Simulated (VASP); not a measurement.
# NaCl (Fm-3m) in VASP: a series of runs, part 2 of 2

VASP 6.6.1.

**3. Single point, PBE (24.50 Å³/atom)**

This run uses another cell than the first one, of 24.50 Å³/atom.

File INCAR:

```
PREC = Accurate
ENCUT = 500
EDIFF = 1E-6
ISMEAR = 0
SIGMA = 0.02
LREAL = F
LASPH = T
NELM = 120
ALGO = Normal
ISIF = 2
LWAVE = F
LCHARG = F
GGA = PE
NBANDS = 14
GGA_COMPAT = F
```

File KPOINTS:

```
Automatic mesh
0
Gamma
  8 8 8
```

File POSCAR:

```
NaCl
1.0
    0.0000000000      2.9042402685      2.9042402685
    2.9042402685      0.0000000000      2.9042402685
    2.9042402685      2.9042402685      0.0000000000
Na Cl
1 1
Direct
    0.0000000000      0.0000000000      0.0000000000
    0.5000000000      0.5000000000      0.5000000000
```

Potentials or basis: VASP PAW PBE potentials, release 64 (Na_pv, Cl).

The run is started by

```bash
> cat potpaw_PBE.64/Na_pv/POTCAR potpaw_PBE.64/Cl/POTCAR > POTCAR
> mpirun -np 1 vasp_std > vasp.out
```

OUTCAR:

```text
PREC = Accurate
   ENCUT = 500
   EDIFF = 1E-6
   ISMEAR = 0
   LREAL = F
   LASPH = T
   NELM = 120
   ISIF = 2
   GGA = PE

 ion  position               nearest neighbor table
   1  0.000  0.000  0.000-
   2  0.500  0.500  0.500-

  LATTYP: Found a face centered cubic cell.
 ALAT       =     5.8084805370

  Lattice vectors:

 A1 = (   0.0000000000,   2.9042402685,   2.9042402685)
 A2 = (   2.9042402685,   0.0000000000,   2.9042402685)
 A3 = (   2.9042402685,   2.9042402685,   0.0000000000)

Analysis of symmetry for initial positions (statically):
=====================================================================
 Subroutine PRICEL returns:
 Original cell was already a primitive cell.

 Routine SETGRP: Setting up the symmetry group for a
 face centered cubic supercell.

 Subroutine GETGRP returns: Found 48 space group operations
 (whereof 48 operations were pure point group operations)
 out of a pool of 48 trial point group operations.

The static configuration has the point symmetry O_h .

[... 171 lines left out ...]
      2     -22.2151      2.00000
      3     -22.2151      2.00000
      4     -13.6871      2.00000
      5      -1.2102      2.00000
      6      -1.2102      2.00000
      7      -1.2102      2.00000
      8       3.5756      0.00000
      9       9.8052      0.00000
     10       9.8052      0.00000
     11       9.8052      0.00000
     12      11.8558      0.00000
     13      11.8558      0.00000
     14      13.3163      0.00000
[... 377 lines left out ...]
      1     -22.2304      2.00000
      2     -22.2206      2.00000
      3     -22.2181      2.00000
      4     -13.4037      2.00000
      5      -2.6413      2.00000
      6      -1.8605      2.00000
      7      -1.5580      2.00000
      8       6.8866      0.00000
      9       7.9077      0.00000
     10       8.7228      0.00000
     11      10.1883      0.00000
     12      12.6801      0.00000
     13      13.8300      0.00000
     14      14.9318      0.00000

 [... further k-points ...]

------------------------ aborting loop because EDIFF is reached ----------------------------------------

  FORCE on cell =-STRESS in cart. coord.  units (eV):
  Direction    XX          YY          ZZ          XY          YZ          ZX
  --------------------------------------------------------------------------------------
  -------------------------------------------------------------------------------------
  Total       -0.3866645     -0.3866645     -0.3866645      0.0000000      0.0000000     -0.0000000
  in kB      -12.6449533    -12.6449533    -12.6449533      0.0000000      0.0000000     -0.0000000
  external PRESSURE =     -12.6449533 kB  Pullay stress =       0.0000000 kB

 VOLUME and BASIS-vectors are now :
 -----------------------------------------------------------------------------
  energy-cutoff  :      500.00
  volume of cell :       48.99
      direct lattice vectors                 reciprocal lattice vectors
     0.000000000  2.904240269  2.904240269    -0.172162064  0.172162064  0.172162064
     2.904240269  0.000000000  2.904240269     0.172162064 -0.172162064  0.172162064
     2.904240269  2.904240269  0.000000000     0.172162064  0.172162064 -0.172162064

 POSITION                                       TOTAL-FORCE (eV/Angst)
 -----------------------------------------------------------------------------------
      0.00000      0.00000      0.00000        -0.000000      0.000000     -0.000000
      2.90424      2.90424      2.90424         0.000000     -0.000000      0.000000
 -----------------------------------------------------------------------------------
    total drift:                                0.000000      0.000000      0.000000

  FREE ENERGIE OF THE ION-ELECTRON SYSTEM (eV)
  ---------------------------------------------------
  free  energy   TOTEN  =        -6.7667931891 eV

  energy  without entropy=       -6.7667931891  energy(sigma->0) =       -6.76679319
```

OSZICAR:

```text
N       E                     dE             d eps       ncg     rms          rms(c)
DAV:   1     0.101998438988E+03    0.10200E+03   -0.68851E+03   828   0.949E+02
DAV:   2     0.195607396045E+01   -0.10004E+03   -0.91308E+02   914   0.265E+02
DAV:   3    -0.683849280139E+01   -0.87946E+01   -0.87371E+01  1046   0.718E+01
DAV:   4    -0.698261357207E+01   -0.14412E+00   -0.14406E+00   938   0.102E+01
DAV:   5    -0.698569676138E+01   -0.30832E-02   -0.30831E-02  1036   0.153E+00    0.214E+00
DAV:   6    -0.677277317477E+01    0.21292E+00   -0.36681E-01  1022   0.329E+00    0.158E+00
DAV:   7    -0.676037848121E+01    0.12395E-01   -0.84855E-02  1078   0.159E+00    0.108E+00
DAV:   8    -0.676675019707E+01   -0.63717E-02   -0.11200E-02   902   0.865E-01    0.293E-01
DAV:   9    -0.676664670601E+01    0.10349E-03   -0.21855E-04  1028   0.111E-01    0.182E-01
DAV:  10    -0.676681048452E+01   -0.16378E-03   -0.48432E-04   932   0.145E-01    0.872E-02
DAV:  11    -0.676679388257E+01    0.16602E-04   -0.26137E-05  1058   0.402E-02    0.251E-02
DAV:  12    -0.676679318910E+01    0.69346E-06   -0.41962E-06   932   0.154E-02
   1 F= -.67667932E+01 E0= -.67667932E+01  d E =-.410214E-25
```

stdout:

```text
POSCAR found type information on POSCAR NaCl
 POSCAR found :  2 types and       2 ions
 scaLAPACK will be used
 LDA part: xc-table for (Slater+PW92), standard interpolation
 POSCAR, INCAR and KPOINTS ok, starting setup
 FFT: planning ... GRIDC
 FFT: planning ... GRID_SOFT
 FFT: planning ... GRID
 WAVECAR not read
 entering main loop
```

Wall time 14 s (1 thread of Intel Xeon (Emerald Rapids), shared host); peak memory 0.16 GiB.

What came out:

```yaml
Free_energy: -6.7668 eV
Pressure: -1.3 GPa
Band_gap_on_the_k_mesh: 4.79 eV
```

A k mesh can miss the band edges. As with any semilocal functional, this PBE gap is likely too small.

**4. Single point, PBE (25.19 Å³/atom)**

This run uses another cell than the first one, of 25.19 Å³/atom.

File INCAR:

```
SYSTEM = NaCl
ALGO = Normal
EDIFF = 1E-6
ENCUT = 500
GGA = PE
GGA_COMPAT = .False.
ISIF = 2
ISMEAR = 0
LASPH = .True.
LCHARG = .False.
LREAL = .False.
LWAVE = .False.
NBANDS = 14
NELM = 120
PREC = Accurate
SIGMA = 0.02
```

File KPOINTS:

```
k-points
0
Gamma
  8 8 8
  0 0 0
```

File POSCAR:

```
NaCl
1.0
    0.0000000000      2.9313842742      2.9313842742
    2.9313842742      0.0000000000      2.9313842742
    2.9313842742      2.9313842742      0.0000000000
Na Cl
1 1
Direct
    0.0000000000      0.0000000000      0.0000000000
    0.5000000000      0.5000000000      0.5000000000
```

The run is started by

```bash
> cat potpaw_PBE.64/Na_pv/POTCAR potpaw_PBE.64/Cl/POTCAR > POTCAR
> mpirun -np 1 vasp_std > vasp.out
```

It took 16 s on 1 thread of Intel Xeon (Emerald Rapids), shared host; peak memory 0.16 GiB.

The run converged. Its results:

- Free energy: -6.7543 eV
- Pressure: -1.7 GPa
- Band gap on the k mesh: 4.69 eV

Levels at points of the mesh, in eV from the valence-band top:
```
           k point  band 4  band 5  band 6  band 7  band 8  band 9  band 10  band 11
(0.00, 0.00, 0.00)  -12.43    0.00    0.00    0.00    4.69   10.98    10.98    10.98
(0.50, 0.00, 0.00)  -12.19   -1.60   -0.21   -0.21    7.05    9.71    10.67    10.67
(0.50, 0.50, 0.00)  -12.15   -1.37   -0.49   -0.49    7.18    8.14    10.53    13.77
```

A k mesh can miss the band edges. A hybrid or GW would open this gap; PBE tends to underestimate it.

**5. Summary**

| task | cell | gap on the mesh (eV) | pressure (GPa) |
| --- | --- | --- | --- |
| relaxation of cell and atoms | relaxed from a = 4.044 Å, angles 60.0°, 2 atoms | 5.00 | 0.0 |
| single point | a = 4.107 Å, angles 60.0°, 2 atoms | 4.79 | -1.3 |
| single point | a = 4.146 Å, angles 60.0°, 2 atoms | 4.69 | -1.7 |

Alike in all rows: level PBE; potentials or basis VASP PAW PBE potentials, release 64 (Na_pv, Cl); no spin polarisation; k mesh 8 × 8 × 8; cutoff (eV) 500; smearing gaussian 0.02 eV.

Total energies depend on the potentials used, so only differences within one code and one set of settings carry meaning.
